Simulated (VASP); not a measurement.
# Ge (Fd-3m) in VASP: further runs

Runs on Ge. Level: PBE. Tasks: single point.

All numbers are computed with VASP 6.6.1; they aren't measurements. Logs are shortened: lines on timing, memory, paths and dates and some standing lists are left out, and cuts for length are marked.

## Step 1: The cell of the first run

The structure is cubic, space group Fd-3m (No. 227). The conventional cell has a = 5.645 Å, b = 5.645 Å, c = 5.645 Å, α = 90.00°, β = 90.00°, γ = 90.00°. Within 3.2 Å of Ge (site symmetry -43m) lie 4 Ge at 2.44 Å.

## Step 2: Single point, PBE (volume scaled by 0.9405)

The input, INCAR:

```
PREC = Accurate ; ENCUT = 520
EDIFF = 1E-6 ; ISMEAR = -1
SIGMA = 0.05 ; LREAL = False
LASPH = True ; NELM = 60
ALGO = Normal ; ISIF = 2
LWAVE = False ; LCHARG = False
GGA = PE ; NBANDS = 21
```

The input, KPOINTS:

```
Automatic mesh
0
Gamma
  11 11 11
```

The input, POSCAR:

```
Ge
1.0
    0.0000000000      2.8223955574      2.8223955574
    2.8223955574      0.0000000000      2.8223955574
    2.8223955574      2.8223955574      0.0000000000
Ge
2
Direct
    0.0000000000      0.0000000000      0.0000000000
    0.2500000000      0.2500000000      0.2500000000
```

Potentials or basis: VASP PAW PBE potentials, release 64 (Ge_d).

On the command line:

```console
cat potpaw_PBE.64/Ge_d/POTCAR > POTCAR
mpirun -np 1 vasp_std > vasp.out
```

OUTCAR:

```text
PREC = Accurate
   ENCUT = 520
   EDIFF = 1E-6
   ISMEAR = -1
   LREAL = False
   LASPH = True
   NELM = 60
   ISIF = 2
   GGA = PE

 ion  position               nearest neighbor table
   1  0.000  0.000  0.000-   2 2.44   2 2.44   2 2.44   2 2.44
   2  0.250  0.250  0.250-   1 2.44   1 2.44   1 2.44   1 2.44

  LATTYP: Found a face centered cubic cell.
 ALAT       =     5.6447911148

  Lattice vectors:

 A1 = (   0.0000000000,   2.8223955574,   2.8223955574)
 A2 = (   2.8223955574,   0.0000000000,   2.8223955574)
 A3 = (   2.8223955574,   2.8223955574,   0.0000000000)

Analysis of symmetry for initial positions (statically):
=====================================================================
 Subroutine PRICEL returns:
 Original cell was already a primitive cell.

 Routine SETGRP: Setting up the symmetry group for a
 face centered cubic supercell.

 Subroutine GETGRP returns: Found 48 space group operations
 (whereof 24 operations were pure point group operations)
 out of a pool of 48 trial point group operations.

The static configuration has the point symmetry T_d .
 The point group associated with its full space group is O_h .

Analysis of symmetry for dynamics (positions and initial velocities):
=====================================================================
 Subroutine PRICEL returns:
 Original cell was already a primitive cell.

 Routine SETGRP: Setting up the symmetry group for a
 face centered cubic supercell.

 Subroutine GETGRP returns: Found 48 space group operations
 (whereof 24 operations were pure point group operations)
 out of a pool of 48 trial point group operations.

The dynamic configuration has the point symmetry T_d .
 The point group associated with its full space group is O_h .

 Subroutine INISYM returns: Found 48 space group operations
 (whereof 24 operations are pure point group operations),
 and found     1 'primitive' translations

----------------------------------------------------------------------------------------

                                     Primitive cell

  volume of cell :      44.9659

  direct lattice vectors                    reciprocal lattice vectors
     0.000000000  2.822395557  2.822395557    -0.177154474  0.177154474  0.177154474
     2.822395557  0.000000000  2.822395557     0.177154474 -0.177154474  0.177154474
     2.822395557  2.822395557  0.000000000     0.177154474  0.177154474 -0.177154474

  length of vectors
     3.991470076  3.991470076  3.991470076     0.306840550  0.306840550  0.306840550

  position of ions in fractional coordinates (direct lattice)
     0.000000000  0.000000000  0.000000000
     0.250000000  0.250000000  0.250000000

  ion indices of the primitive-cell ions
   primitive index   ion index
                 1           1
                 2           2

----------------------------------------------------------------------------------------

 KPOINTS: Automatic mesh

Automatic generation of k-mesh.
 Grid dimensions read from file:
 generate k-points for:   11   11   11

 Generating k-lattice:

  Cartesian coordinates                     Fractional coordinates (reciprocal lattice)
    -0.016104952  0.016104952  0.016104952     0.090909091  0.000000000  0.000000000
     0.016104952 -0.016104952  0.016104952     0.000000000  0.090909091  0.000000000
     0.016104952  0.016104952 -0.016104952     0.000000000  0.000000000  0.090909091

  Length of vectors
     0.027894595  0.027894595  0.027894595

  Shift w.r.t. Gamma in fractional coordinates (k-lattice)
     0.000000000  0.000000000  0.000000000

 Subroutine IBZKPT returns following result:
 ===========================================

 Found     56 irreducible k-points:

 Following reciprocal coordinates:
            Coordinates               Weight
  0.000000  0.000000  0.000000      1.000000
  0.090909  0.000000  0.000000      8.000000
  0.181818  0.000000  0.000000      8.000000
  0.272727  0.000000  0.000000      8.000000
  0.363636  0.000000  0.000000      8.000000
  0.454545  0.000000  0.000000      8.000000
[... 16 lines left out ...]
 -0.272727  0.181818  0.000000     24.000000
 -0.181818  0.181818  0.000000     12.000000
 [... further k-points ...]
   k-points           NKPTS =     56   k-points in BZ     NKDIM =     56   number of bands    NBANDS=     21
   number of dos      NEDOS =    301   number of ions     NIONS =      2
   total plane-waves  NPLWV =  27000
   dimension x,y,z NGX =    30 NGY =   30 NGZ =   30
   dimension x,y,z NGXF=    60 NGYF=   60 NGZF=   60
   ions per type =               2
   NGX,Y,Z   is equivalent  to a cutoff of  12.50, 12.50, 12.50 a.u.
   NGXF,Y,Z  is equivalent  to a cutoff of  24.99, 24.99, 24.99 a.u.
 SYSTEM =  unknown system
   PREC   = accura    normal or accurate (medium, high low for compatibility)
   ISTART =      0    job   : 0-new  1-cont  2-samecut
   ICHARG =      2    charge: 1-file 2-atom 10-const
   ISPIN  =      1    spin polarized calculation?
   LNONCOLLINEAR =      F non collinear calculations
   LSORBIT =      F    spin-orbit coupling
   LASPH  =      T    aspherical Exc in radial PAW
   ENCUT  =  520.0 eV  38.22 Ry    6.18 a.u.   7.42  7.42  7.42*2*pi/ulx,y,z
   NELM   =     60;   NELMIN=  2; NELMDL= -5     # of ELM steps
   EDIFF  = 0.1E-05   stopping-criterion for ELM
   LREAL  =      F    real-space projection
   EDIFFG = 0.1E-04   stopping-criterion for IOM
   NSW    =      0    number of steps for IOM
   IBRION =     -1    ionic relax: 0-MD 1-quasi-New 2-CG
   NFREE  =      0    steps in history (QN), initial steepest desc. (CG)
   ISIF   =      2    stress and relaxation
   ISYM   =      2    0-nonsym 1-usesym 2-fastsym
   POTIM  = 0.5000    time-step for ionic-motion
   TEBEG  =    0.0;   TEEND  =   0.0 temperature during run
   PSTRESS=    0.0 pullay stress
   NELECT =      28.0000    total number of electrons
   NUPDOWN=      -1.0000    fix difference up-down
   EMIN   =  10.00;   EMAX   =-10.00  energy-range for DOS
   EFERMI =   0.00;   METHOD = LEGACY
   ISMEAR =    -1;   SIGMA  =   0.05  broadening in eV -4-tet -1-fermi 0-gaus
   EFERMI_NEDOS =   21; number of points for ismear=-14 and -15
   IALGO  =     38    algorithm
   IMIX   =      4    mixing-type and parameters
     AMIX     =   0.40;   BMIX     =  1.00
     AMIX_MAG =   1.60;   BMIX_MAG =  1.00
  volume/ion in A,a.u.               =      22.48       151.72
  Fermi-wavevector in a.u.,A,eV,Ry     =   1.397976  2.641791 26.590357  1.954336
  Thomas-Fermi vector in A             =   2.521179
   LORBIT       =      0    0 simple, 1 ext, 2 COOP (PROOUT), +10 PAW based schemes
   GGA     = PE    functional components
   LHFCALC =     F    Hartree Fock is set to
   AEXX    =    0.0000 exact exchange contribution
   IVDW    =     0    specifies the selected vdW correction
   LEPSILON=     F    determine dielectric tensor
   LRPA    =     F    only Hartree local field effects (RPA)
 non-spin polarized calculation
  energy-cutoff  :      520.00
  volume of cell :       44.97
 maximum number of plane-waves:      1243
 NGX is ok and might be reduce to    30
   NGX = 15   NGY = 15   NGZ = 15

 number of electron      28.0000027 magnetization

 Free energy of the ion-electron system (eV)
  ---------------------------------------------------
  ext. energy  EPLUGINS =         0.00000000
  ---------------------------------------------------
  free energy    TOTEN  =        -9.00064892 eV

  energy without entropy =       -9.00030142  energy(sigma->0) =       -9.00047517

 E-fermi :   5.1290     XC(G=0):  -9.9577

 val. band max:        5.0598174806   @ k =   0.0000   0.0000   0.0000
 cond. band min:       5.1577894156   @ k =   0.0000   0.0000   0.0000
 fundamental gap:      0.0979719350
 Fermi energy:         5.1290346650

 k-point     1 :       0.0000    0.0000    0.0000
  band No.  band energies     occupation
      1     -19.7652      2.00000
      2     -19.7652      2.00000
      3     -19.7652      2.00000
      4     -19.7285      2.00000
      5     -19.7285      2.00000
      6     -19.5142      2.00000
[... 13 lines left out ...]
     20      14.5614      0.00000
     21      14.5614      0.00000

 k-point     2 :       0.0909    0.0000    0.0000
  band No.  band energies     occupation
      1     -19.7702      2.00000
      2     -19.7702      2.00000
      3     -19.7638      2.00000
      4     -19.7216      2.00000
      5     -19.7216      2.00000
      6     -19.5218      2.00000
[... 13 lines left out ...]
     20      13.9211      0.00000
     21      13.9211      0.00000

 k-point     3 :       0.1818    0.0000    0.0000
  band No.  band energies     occupation
      1     -19.7786      2.00000
      2     -19.7786      2.00000
      3     -19.7601      2.00000
      4     -19.7085      2.00000
      5     -19.7085      2.00000
      6     -19.5330      2.00000
[... 13 lines left out ...]
     20      13.3721      0.00000
     21      13.3721      0.00000

 k-point     4 :       0.2727    0.0000    0.0000
  band No.  band energies     occupation
      1     -19.7850      2.00000
      2     -19.7850      2.00000
      3     -19.7551      2.00000
      4     -19.6967      2.00000
      5     -19.6967      2.00000
      6     -19.5418      2.00000
[... 13 lines left out ...]
     20      13.5172      0.00000
     21      13.5172      0.00000

 k-point     5 :       0.3636    0.0000    0.0000
  band No.  band energies     occupation
      1     -19.7885      2.00000
      2     -19.7885      2.00000
      3     -19.7505      2.00000
      4     -19.6893      2.00000
      5     -19.6893      2.00000
      6     -19.5468      2.00000
[... 13 lines left out ...]
     20      14.4339      0.00000
     21      14.4339      0.00000
[... 382 lines left out ...]
     20      15.4833      0.00000
     21      15.7465      0.00000

 k-point    22 :      -0.3636    0.1818    0.0000
  band No.  band energies     occupation
      1     -19.8072      2.00000
      2     -19.7976      2.00000
      3     -19.7221      2.00000
      4     -19.6773      2.00000
      5     -19.6608      2.00000
      6     -19.5745      2.00000
[... 13 lines left out ...]
     20      13.8523      0.00000
     21      15.8187      0.00000

 k-point    23 :      -0.2727    0.1818    0.0000
  band No.  band energies     occupation
      1     -19.8005      2.00000
      2     -19.7970      2.00000
      3     -19.7296      2.00000
      4     -19.6896      2.00000
      5     -19.6649      2.00000
      6     -19.5738      2.00000
[... 13 lines left out ...]
     20      14.6880      0.00000
     21      16.5266      0.00000

 k-point    24 :      -0.1818    0.1818    0.0000
  band No.  band energies     occupation
      1     -19.7933      2.00000
      2     -19.7903      2.00000
      3     -19.7439      2.00000
      4     -19.6986      2.00000
      5     -19.6778      2.00000
      6     -19.5639      2.00000
[... 13 lines left out ...]
     20      14.7296      0.00000
     21      14.9287      0.00000

 [... further k-points ...]
[... 5 lines left out ...]
  --------------------------------------------------------------------------------------
  -------------------------------------------------------------------------------------
  Total        1.1389362      1.1389362      1.1389362      0.0000000     -0.0000000      0.0000000
  in kB       40.5813357     40.5813357     40.5813357      0.0000000     -0.0000000      0.0000000
  external PRESSURE =      40.5813357 kB  Pullay stress =       0.0000000 kB

 VOLUME and BASIS-vectors are now :
 -----------------------------------------------------------------------------
  energy-cutoff  :      520.00
  volume of cell :       44.97
      direct lattice vectors                 reciprocal lattice vectors
     0.000000000  2.822395557  2.822395557    -0.177154474  0.177154474  0.177154474
     2.822395557  0.000000000  2.822395557     0.177154474 -0.177154474  0.177154474
     2.822395557  2.822395557  0.000000000     0.177154474  0.177154474 -0.177154474

 POSITION                                       TOTAL-FORCE (eV/Angst)
 -----------------------------------------------------------------------------------
      0.00000      0.00000      0.00000        -0.000000     -0.000000     -0.000000
      1.41120      1.41120      1.41120         0.000000      0.000000      0.000000
 -----------------------------------------------------------------------------------
    total drift:                                0.000000     -0.000000      0.000000

  FREE ENERGIE OF THE ION-ELECTRON SYSTEM (eV)
  ---------------------------------------------------
  free  energy   TOTEN  =        -9.0006489189 eV

  energy  without entropy=       -9.0003014185  energy(sigma->0) =       -9.00047517
```

It took 23 s on 1 thread of Intel Xeon 6975P-C (Granite Rapids), shared host; peak memory 0.18 GiB.

What came out:

```
Free energy            : -9.0006 eV
Pressure               : 4.1 GPa
Band gap on the k mesh : 0.10 eV, direct
```

 A k mesh can miss the band edges.

[end of part 1 of 2]
